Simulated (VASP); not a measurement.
# Zr (P6_3/mmc) in VASP: notebook, part 2 of 2

VASP 6.6.1. The steps go on from the part before.

### Step 3. Single point, BLYP (22.27 Å³/atom)

This run uses another cell than the first one, of 22.27 Å³/atom.

Input file INCAR:

```
PREC     = Accurate       # precision mode
ENCUT    = 520            # plane-wave cutoff, eV
EDIFF    = 1E-6           # SCF threshold, eV
ISMEAR   = -1             # smearing method
SIGMA    = 0.1            # smearing width, eV
LREAL    = F              # projectors in reciprocal space
LASPH    = T              # aspherical terms in the spheres
NELM     = 100            # most SCF steps
ALGO     = Normal         # electronic algorithm
ISIF     = 2              # what is computed and relaxed
LWAVE    = F              # write WAVECAR
LCHARG   = T              # write CHGCAR
GGA      = B5             # functional
ALDAX    = 1.0          
AGGAX    = 1.0          
AGGAC    = 1.0          
ALDAC    = 0.0          
LELF     = T              # ELF
LVHAR    = T            
NBANDS   = 32             # bands
```

Input file KPOINTS:

```
Automatic mesh
0
Gamma
  13 13 4
```

Input file POSCAR:

```
Zr
1.0
    3.1625615100      0.0000000000      0.0000000000
   -1.5812807550      2.7388586087      0.0000000000
    0.0000000000      0.0000000000     10.2823561989
Zr
4
Direct
    0.0000000000      1.0000000000      0.0000000000
    0.0000000000      1.0000000000      0.5000000000
    0.3333333333      0.6666666667      0.2500000000
    0.6666666667      0.3333333333      0.7500000000
```

Potentials or basis: VASP PAW PBE potentials, release 64 (Zr_sv).

Run with:

```
$ cat potpaw_PBE.64/Zr_sv/POTCAR > POTCAR
$ mpirun -np 1 vasp_std > vasp.out
```

OUTCAR:

```text
PREC = Accurate
   ENCUT = 520
   EDIFF = 1E-6
   ISMEAR = -1
   LREAL = F
   LASPH = T
   NELM = 100
   ISIF = 2
   GGA = B5

 ion  position               nearest neighbor table
   1  0.000  0.000  0.000-   3 3.15   4 3.15   4 3.15   3 3.15   4 3.15   3 3.15
   2  0.000  0.000  0.500-   3 3.15   4 3.15   4 3.15   3 3.15   4 3.15   3 3.15
   3  0.333  0.667  0.250-   1 3.15   2 3.15   1 3.15   2 3.15   1 3.15   2 3.15
   4  0.667  0.333  0.750-   1 3.15   2 3.15   1 3.15   2 3.15   1 3.15   2 3.15

  LATTYP: Found a hexagonal cell.
 ALAT       =     3.1625615100
 C/A-ratio  =     3.2512746919

  Lattice vectors:

 A1 = (   3.1625615100,   0.0000000000,   0.0000000000)
 A2 = (  -1.5812807550,   2.7388586087,   0.0000000000)
 A3 = (   0.0000000000,   0.0000000000,  10.2823561989)

Analysis of symmetry for initial positions (statically):
=====================================================================
 Subroutine PRICEL returns:
 Original cell was already a primitive cell.

 Routine SETGRP: Setting up the symmetry group for a
 hexagonal supercell.

 Subroutine GETGRP returns: Found 24 space group operations
 (whereof 12 operations were pure point group operations)
 out of a pool of 24 trial point group operations.

The static configuration has the point symmetry D_3d.
 The point group associated with its full space group is D_6h.

Analysis of symmetry for dynamics (positions and initial velocities):
=====================================================================
 Subroutine PRICEL returns:
 Original cell was already a primitive cell.

 Routine SETGRP: Setting up the symmetry group for a
 hexagonal supercell.

 Subroutine GETGRP returns: Found 24 space group operations
 (whereof 12 operations were pure point group operations)
 out of a pool of 24 trial point group operations.

[... 121 lines left out ...]
   EFERMI_NEDOS =   21; number of points for ismear=-14 and -15
   IALGO  =     38    algorithm
   IMIX   =      4    mixing-type and parameters
     AMIX     =   0.40;   BMIX     =  1.00
     AMIX_MAG =   1.60;   BMIX_MAG =  1.00
  volume/ion in A,a.u.               =      22.27       150.26
  Fermi-wavevector in a.u.,A,eV,Ry     =   1.332257  2.517602 24.149116  1.774910
  Thomas-Fermi vector in A             =   2.461206
   LORBIT       =      0    0 simple, 1 ext, 2 COOP (PROOUT), +10 PAW based schemes
   GGA     = B5    functional components
   LHFCALC =     F    Hartree Fock is set to
   AEXX    =    0.0000 exact exchange contribution
   IVDW    =     0    specifies the selected vdW correction
   LEPSILON=     F    determine dielectric tensor
   LRPA    =     F    only Hartree local field effects (RPA)
 non-spin polarized calculation
  energy-cutoff  :      520.00
  volume of cell :       89.06
 maximum number of plane-waves:      2417
 NGX is ok and might be reduce to    24

 number of electron      47.9999999 magnetization

 Free energy of the ion-electron system (eV)
  ---------------------------------------------------
  ext. energy  EPLUGINS =         0.00000000
  ---------------------------------------------------
  free energy    TOTEN  =       -29.04181778 eV

  energy without entropy =      -28.83761376  energy(sigma->0) =      -28.93971577

 E-fermi :   9.9353     XC(G=0): -10.7068

 val. band max:        9.9301998833   @ k =   0.2308   0.2308   0.0000
 cond. band min:       9.9367308269   @ k =   0.3077   0.3077   0.2500
 fundamental gap:      0.0065309436
 Fermi energy:         9.9353030348

 k-point     1 :       0.0000    0.0000    0.0000
  band No.  band energies     occupation
      1     -38.6688      2.00000
      2     -38.6001      2.00000
      3     -38.5614      2.00000
      4     -38.4910      2.00000
      5     -17.3320      2.00000
      6     -16.7986      2.00000
[... 829 lines left out ...]
     31      11.5651      0.00000
     32      11.7349      0.00000

 [... further k-points ...]

------------------------ aborting loop because EDIFF is reached ----------------------------------------

  FORCE on cell =-STRESS in cart. coord.  units (eV):
  Direction    XX          YY          ZZ          XY          YZ          ZX
  --------------------------------------------------------------------------------------
  -------------------------------------------------------------------------------------
  Total        4.5841819      4.5841819      4.9139290      0.0000000      0.0000000      0.0000000
  in kB       82.4652896     82.4652896     88.3971415      0.0000000      0.0000000      0.0000000
  external PRESSURE =      84.4425736 kB  Pullay stress =       0.0000000 kB

 VOLUME and BASIS-vectors are now :
 -----------------------------------------------------------------------------
  energy-cutoff  :      520.00
  volume of cell :       89.06
      direct lattice vectors                 reciprocal lattice vectors
     3.162561510  0.000000000  0.000000000     0.316199384  0.182557799  0.000000000
    -1.581280755  2.738858609  0.000000000     0.000000000  0.365115598  0.000000000
     0.000000000  0.000000000 10.282356199     0.000000000  0.000000000  0.097253974

 POSITION                                       TOTAL-FORCE (eV/Angst)
 -----------------------------------------------------------------------------------
      0.00000      0.00000      0.00000         0.000000      0.000000      0.000000
      0.00000      0.00000      5.14118         0.000000      0.000000      0.000000
     -0.00000      1.82591      2.57059        -0.000000     -0.000000     -0.000000
      1.58128      0.91295      7.71177        -0.000000      0.000000      0.000000
 -----------------------------------------------------------------------------------
    total drift:                               -0.000000      0.000000     -0.000000

  FREE ENERGIE OF THE ION-ELECTRON SYSTEM (eV)
  ---------------------------------------------------
  free  energy   TOTEN  =       -29.0418177763 eV

  energy  without entropy=      -28.8376137612  energy(sigma->0) =      -28.93971577
```

Run time: 3.8 min. Hardware: 1 thread of Oxide Virtual Turin-like, shared host; peak memory 0.24 GiB.

What came out:

```
Free energy            : -29.0418 eV
Pressure               : 8.4 GPa
Band gap on the k mesh : zero (bands 24 and 25 overlap by 1.31 eV)
```

Levels at points of the mesh, in eV from the Fermi level:
```csv
k point,band 22,band 23,band 24,band 25,band 26,band 27
"(0.00, 0.00, 0.00)",0.03,0.71,0.71,0.82,0.82,0.89
"(0.00, 0.00, 0.50)",0.51,0.63,0.63,0.87,0.87,0.87
```

Caveat: the cell stands under pressure; the PAW data sets were made with another functional, which shifts forces and pressure a little.

The gap in the log of VASP goes by the Fermi energy; the results here count the filled bands.